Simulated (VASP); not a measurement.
# TiCo (Pm-3m) in VASP: single point with PBE

Aim: the single point of TiCo with PBE.

Everything below comes from runs of VASP 6.6.1. Logs are shortened: lines on timing, memory, paths and dates and some standing lists are left out, and cuts for length are marked.

**1. The cell of the first run**

Symmetry: Pm-3m, No. 221, cubic system. Conventional cell: a = 2.985 Å, b = 2.985 Å, c = 2.985 Å, α = 90.00°, β = 90.00°, γ = 90.00°. Within 3.4 Å of Ti (site symmetry m-3m) lie 8 Co at 2.59 Å and 6 Ti at 2.99 Å. Within 3.4 Å of Co (site symmetry m-3m) lie 8 Ti at 2.59 Å and 6 Co at 2.99 Å.

**2. Single point, PBE, non-collinear spin, typed start, spin-orbit coupling**

The input, POSCAR:

```
TiCo
1.0
    2.9850037129      0.0000000000      0.0000000000
    0.0000000000      2.9850037129      0.0000000000
    0.0000000000      0.0000000000      2.9850037129
Ti Co
1 1
Direct
    0.0000000000      0.0000000000      0.0000000000
    0.5000000000      0.5000000000      0.5000000000
```

The input, INCAR.step1:

```
ALGO = Normal
AMIX = 0.1
AMIX_MAG = 0.4
BMIX = 1E-4
BMIX_MAG = 1E-4
EDIFF = 1E-6
ENCUT = 400
GGA = PE
GGA_COMPAT = False
ISIF = 2
ISMEAR = 0
KPAR = 4
LASPH = True
LCHARG = True
LMAXMIX = 4
LORBIT = 11
LORBMOM = True
LREAL = False
LSORBIT = True
LWAVE = False
MAGMOM = 0 0 0.05 0 0 1.01
NBANDS = 33
NEDOS = 2001
NELM = 300
PREC = Accurate
SIGMA = 0.05
```

The input, KPOINTS.step1:

```
k-points
0
Gamma
  12 12 12
```

The input, INCAR.step2:

```
ALGO = Normal
EDIFF = 1E-6
ENCUT = 400
GGA = PE
GGA_COMPAT = False
ICHARG = 11
ISIF = 2
ISMEAR = -5
KPAR = 4
LASPH = True
LCHARG = False
LMAXMIX = 4
LORBIT = 10
LORBMOM = True
LREAL = False
LSORBIT = True
LWAVE = False
MAGMOM = 0 0 0.05 0 0 1.01
NEDOS = 2001
NELM = 200
PREC = Accurate
SIGMA = 0.05
```

The input, KPOINTS.step2:

```
k-points
0
Gamma
  18 18 18
```

Potentials or basis: VASP PAW PBE potentials, release 64 (Ti_sv, Co).

The run is started by

```sh
$ cat potpaw_PBE.64/Ti_sv/POTCAR potpaw_PBE.64/Co/POTCAR > POTCAR
$ cp INCAR.step1 INCAR
$ cp KPOINTS.step1 KPOINTS
$ mpirun -np 4 vasp_ncl > vasp.out
$ cp INCAR.step2 INCAR
$ cp KPOINTS.step2 KPOINTS
$ mpirun -np 4 vasp_ncl > vasp.out
```

OUTCAR:

```text
EDIFF = 1E-6
   ENCUT = 400
   GGA = PE
   ICHARG = 11
   ISIF = 2
   ISMEAR = -5
   LASPH = True
   LORBIT = 10
   LREAL = False
   LSORBIT = True
   NELM = 200
   PREC = Accurate

 ion  position               nearest neighbor table
   1  0.000  0.000  0.000-   2 2.59   2 2.59   2 2.59   2 2.59   2 2.59   2 2.59   2 2.59   2 2.59

   2  0.500  0.500  0.500-   1 2.59   1 2.59   1 2.59   1 2.59   1 2.59   1 2.59   1 2.59   1 2.59

  LATTYP: Found a simple cubic cell.
 ALAT       =     2.9850037129

  Lattice vectors:

 A1 = (   2.9850037129,   0.0000000000,   0.0000000000)
 A2 = (   0.0000000000,   2.9850037129,   0.0000000000)
 A3 = (   0.0000000000,   0.0000000000,   2.9850037129)

Analysis of symmetry for initial positions (statically):
=====================================================================
 Subroutine PRICEL returns:
 Original cell was already a primitive cell.

 Routine SETGRP: Setting up the symmetry group for a
 simple cubic supercell.

 Subroutine GETGRP returns: Found 48 space group operations
 (whereof 48 operations were pure point group operations)
 out of a pool of 48 trial point group operations.

The static configuration has the point symmetry O_h .

Analysis of symmetry for dynamics (positions and initial velocities):
=====================================================================
 Subroutine PRICEL returns:
 Original cell was already a primitive cell.

 Routine SETGRP: Setting up the symmetry group for a
 simple cubic supercell.

 Subroutine GETGRP returns: Found 48 space group operations
 (whereof 48 operations were pure point group operations)
 out of a pool of 48 trial point group operations.

The dynamic configuration has the point symmetry O_h .

Analysis of structural, dynamic, and magnetic symmetry:
=====================================================================
 Subroutine PRICEL returns:
 Original cell was already a primitive cell.

 Routine SETGRP: Setting up the symmetry group for a
 simple cubic supercell.

 Subroutine GETGRP returns: Found  8 space group operations
 (whereof  8 operations were pure point group operations)
 out of a pool of 48 trial point group operations.

The overall configuration has the point symmetry C_4h.

 Subroutine INISYM returns: Found  8 space group operations
 (whereof  8 operations are pure point group operations),
 and found     1 'primitive' translations

----------------------------------------------------------------------------------------

                                     Primitive cell

  volume of cell :      26.5971

  direct lattice vectors                    reciprocal lattice vectors
     2.985003713  0.000000000  0.000000000     0.335007959  0.000000000  0.000000000
     0.000000000  2.985003713  0.000000000     0.000000000  0.335007959  0.000000000
     0.000000000  0.000000000  2.985003713     0.000000000  0.000000000  0.335007959

  length of vectors
     2.985003713  2.985003713  2.985003713     0.335007959  0.335007959  0.335007959

  position of ions in fractional coordinates (direct lattice)
     0.000000000  0.000000000  0.000000000
     0.500000000  0.500000000  0.500000000

  ion indices of the primitive-cell ions
   primitive index   ion index
                 1           1
                 2           2

----------------------------------------------------------------------------------------

 KPOINTS: k-points

Automatic generation of k-mesh.
 Grid dimensions read from file:
 generate k-points for:   18   18   18

 Generating k-lattice:

  Cartesian coordinates                     Fractional coordinates (reciprocal lattice)
     0.018611553  0.000000000  0.000000000     0.055555556  0.000000000  0.000000000
     0.000000000  0.018611553  0.000000000     0.000000000  0.055555556  0.000000000
     0.000000000  0.000000000  0.018611553     0.000000000  0.000000000  0.055555556

  Length of vectors
     0.018611553  0.018611553  0.018611553

  Shift w.r.t. Gamma in fractional coordinates (k-lattice)
     0.000000000  0.000000000  0.000000000

 TETIRR: Found  17118 inequivalent tetrahedra from    34992

 Subroutine IBZKPT returns following result:
 ===========================================

 Found    830 irreducible k-points:

 Following reciprocal coordinates:
            Coordinates               Weight
  0.000000  0.000000  0.000000      1.000000
  0.055556  0.000000  0.000000      4.000000
  0.000000  0.000000  0.055556      2.000000
  0.111111  0.000000  0.000000      4.000000
  0.000000  0.000000  0.111111      2.000000
  0.166667  0.000000  0.000000      4.000000
[... 16 lines left out ...]
  0.000000  0.111111  0.055556      8.000000
[... 31 lines left out ...]
   NELECT =      21.0000    total number of electrons
   NUPDOWN=      -1.0000    fix difference up-down
   EMIN   =  10.00;   EMAX   =-10.00  energy-range for DOS
   EFERMI =   0.00;   METHOD = LEGACY
   ISMEAR =    -5;   SIGMA  =   0.05  broadening in eV -4-tet -1-fermi 0-gaus
   EFERMI_NEDOS =   21; number of points for ismear=-14 and -15
   IALGO  =     38    algorithm
   IMIX   =      4    mixing-type and parameters
     AMIX     =   0.40;   BMIX     =  1.00
     AMIX_MAG =   1.60;   BMIX_MAG =  1.00
  volume/ion in A,a.u.               =      13.30        89.74
  Fermi-wavevector in a.u.,A,eV,Ry     =   1.513107  2.859358 31.150452  2.289494
  Thomas-Fermi vector in A             =   2.622942
   LORBIT       =     10    0 simple, 1 ext, 2 COOP (PROOUT), +10 PAW based schemes
   GGA     = PE    functional components
   LHFCALC =     F    Hartree Fock is set to
   AEXX    =    0.0000 exact exchange contribution
   IVDW    =     0    specifies the selected vdW correction
   LEPSILON=     F    determine dielectric tensor
   LRPA    =     F    only Hartree local field effects (RPA)
 Fermi weights with tetrahedron method with Bloechl corrections
  energy-cutoff  :      400.00
  volume of cell :       26.60
 maximum number of plane-waves:      1000
 NGX is ok and might be reduce to    20

 number of electron      20.9999988 magnetization      -0.0000000      0.0000000      0.8527269

 Free energy of the ion-electron system (eV)
  ---------------------------------------------------
  ext. energy  EPLUGINS =         0.00000000
  ---------------------------------------------------
  free energy    TOTEN  =       -15.68070793 eV

  energy without entropy =      -15.68070793  energy(sigma->0) =      -15.68070793

 E-fermi :   9.9571     XC(G=0): -12.5820

 val. band max:        9.9872358876   @ k =   0.0556   0.3889   0.3889
 cond. band min:       9.9366214914   @ k =   0.1667   0.0000   0.3889
 fundamental gap:     -0.0506143961
 Fermi energy:         9.9571206036

 k-point     1 :       0.0000    0.0000    0.0000
  band No.  band energies     occupation
      1     -47.2034      1.00000
      2     -47.1941      1.00000
      3     -23.7409      1.00000
      4     -23.7392      1.00000
      5     -23.0886      1.00000
      6     -23.0867      1.00000
[... 781 lines left out ...]
     29      12.5755      0.00000
     30      12.6752      0.00000

 [... further k-points ...]

------------------------ aborting loop because EDIFF is reached ----------------------------------------

  FORCE on cell =-STRESS in cart. coord.  units (eV):
  Direction    XX          YY          ZZ          XY          YZ          ZX
  --------------------------------------------------------------------------------------
  -------------------------------------------------------------------------------------
  Total       -0.4507034     -0.4507034     -0.4494573      0.0000014      0.0000000      0.0000000
  in kB      -27.1498117    -27.1498117    -27.0747433      0.0000840      0.0000000      0.0000000
  external PRESSURE =     -27.1247889 kB  Pullay stress =       0.0000000 kB

 VOLUME and BASIS-vectors are now :
 -----------------------------------------------------------------------------
  energy-cutoff  :      400.00
  volume of cell :       26.60
      direct lattice vectors                 reciprocal lattice vectors
     2.985003713  0.000000000  0.000000000     0.335007959  0.000000000  0.000000000
     0.000000000  2.985003713  0.000000000     0.000000000  0.335007959  0.000000000
     0.000000000  0.000000000  2.985003713     0.000000000  0.000000000  0.335007959

 POSITION                                       TOTAL-FORCE (eV/Angst)
 -----------------------------------------------------------------------------------
      0.00000      0.00000      0.00000         0.000000      0.000000      0.000000
      1.49250      1.49250      1.49250         0.000000      0.000000      0.000000
 -----------------------------------------------------------------------------------
    total drift:                               -0.000000      0.000000      0.000000

  FREE ENERGIE OF THE ION-ELECTRON SYSTEM (eV)
  ---------------------------------------------------
  free  energy   TOTEN  =       -15.6807079343 eV

  energy  without entropy=      -15.6807079343  energy(sigma->0) =      -15.68070793

 orbital moment (x)

 # of ion     p       d       tot
 ----------------------------------------
  1        -0.000   0.000  -0.000
  2         0.000   0.000   0.000
 ----------------------------------------
           -0.000   0.000   0.000

 orbital moment (y)

 # of ion     p       d       tot
 ----------------------------------------
  1        -0.000   0.000   0.000
  2        -0.000   0.000   0.000
 ----------------------------------------
           -0.000   0.000   0.000

 orbital moment (z)

 # of ion     p       d       tot
 ----------------------------------------
  1         0.000   0.005   0.005
  2         0.000   0.035   0.035
 ----------------------------------------
            0.000   0.040   0.041

 Spin-Orbit-Coupling matrix elements

 Ion:    1  E_soc:     -0.0116702
 l=   1
     0.0000000    -0.0017824    -0.0017816
    -0.0017824     0.0000000    -0.0017824
    -0.0017816    -0.0017824     0.0000000
 l=   2
     0.0000000    -0.0000365     0.0000000    -0.0000365    -0.0001255
    -0.0000365     0.0000000    -0.0000942    -0.0000391    -0.0000314
     0.0000000    -0.0000942     0.0000000    -0.0000942     0.0000000
    -0.0000365    -0.0000391    -0.0000942     0.0000000    -0.0000314
    -0.0001255    -0.0000314     0.0000000    -0.0000314     0.0000000
 l=   3
     0.0000000     0.0000000     0.0000000     0.0000000     0.0000000     0.0000000     0.0000000
     0.0000000     0.0000000     0.0000000     0.0000000     0.0000000     0.0000000     0.0000000
     0.0000000     0.0000000     0.0000000     0.0000000     0.0000000     0.0000000     0.0000000
     0.0000000     0.0000000     0.0000000     0.0000000     0.0000000     0.0000000     0.0000000
     0.0000000     0.0000000     0.0000000     0.0000000     0.0000000     0.0000000     0.0000000
     0.0000000     0.0000000     0.0000000     0.0000000     0.0000000     0.0000000     0.0000000
     0.0000000     0.0000000     0.0000000     0.0000000     0.0000000     0.0000000     0.0000000

 Ion:    2  E_soc:     -0.0158976
 l=   1
     0.0000000    -0.0002781    -0.0002770
    -0.0002781     0.0000000    -0.0002781
    -0.0002770    -0.0002781     0.0000000
 l=   2
     0.0000000    -0.0003323     0.0000000    -0.0003323    -0.0020501
    -0.0003323     0.0000000    -0.0015243    -0.0003354    -0.0005084
     0.0000000    -0.0015243     0.0000000    -0.0015243     0.0000000
    -0.0003323    -0.0003354    -0.0015243     0.0000000    -0.0005084
    -0.0020501    -0.0005084     0.0000000    -0.0005084     0.0000000
 l=   3
     0.0000000     0.0000000     0.0000000     0.0000000     0.0000000     0.0000000     0.0000000
     0.0000000     0.0000000     0.0000000     0.0000000     0.0000000     0.0000000     0.0000000
     0.0000000     0.0000000     0.0000000     0.0000000     0.0000000     0.0000000     0.0000000
     0.0000000     0.0000000     0.0000000     0.0000000     0.0000000     0.0000000     0.0000000
     0.0000000     0.0000000     0.0000000     0.0000000     0.0000000     0.0000000     0.0000000
     0.0000000     0.0000000     0.0000000     0.0000000     0.0000000     0.0000000     0.0000000
     0.0000000     0.0000000     0.0000000     0.0000000     0.0000000     0.0000000     0.0000000

 total charge

# of ion       s       p       d       tot
------------------------------------------
    1        2.245   6.182   1.859  10.285
    2        0.527   0.463   7.294   8.284
--------------------------------------------------
tot          2.772   6.645   9.153  18.569

 magnetization (x)

# of ion       s       p       d       tot
------------------------------------------
    1        0.000   0.000  -0.000  -0.000
    2        0.000   0.000  -0.000   0.000
--------------------------------------------------
tot          0.000   0.000  -0.000  -0.000

 magnetization (y)

# of ion       s       p       d       tot
------------------------------------------
    1       -0.000   0.000   0.000   0.000
    2        0.000  -0.000  -0.000  -0.000
--------------------------------------------------
tot         -0.000  -0.000   0.000  -0.000

 magnetization (z)

# of ion       s       p       d       tot
------------------------------------------
    1       -0.002  -0.012  -0.007  -0.021
    2        0.028  -0.003   0.923   0.948
--------------------------------------------------
tot          0.026  -0.015   0.915   0.927
```

Run time: 7.7 min. Hardware: 4 MPI ranks of Intel Xeon Platinum 8259CL at 2.50GHz (Skylake/Cascade Lake), shared host; peak memory 0.75 GiB.

What came out:

```
Net moment                                            : 0.85 μB per cell
Valence electrons inside the program's atomic spheres : Ti 10.29; Co 8.28
```

Moments on the atoms (μB; x, y, z):
```
Ti   0.00  0.00 -0.02
Co   0.00  0.00  0.95
```
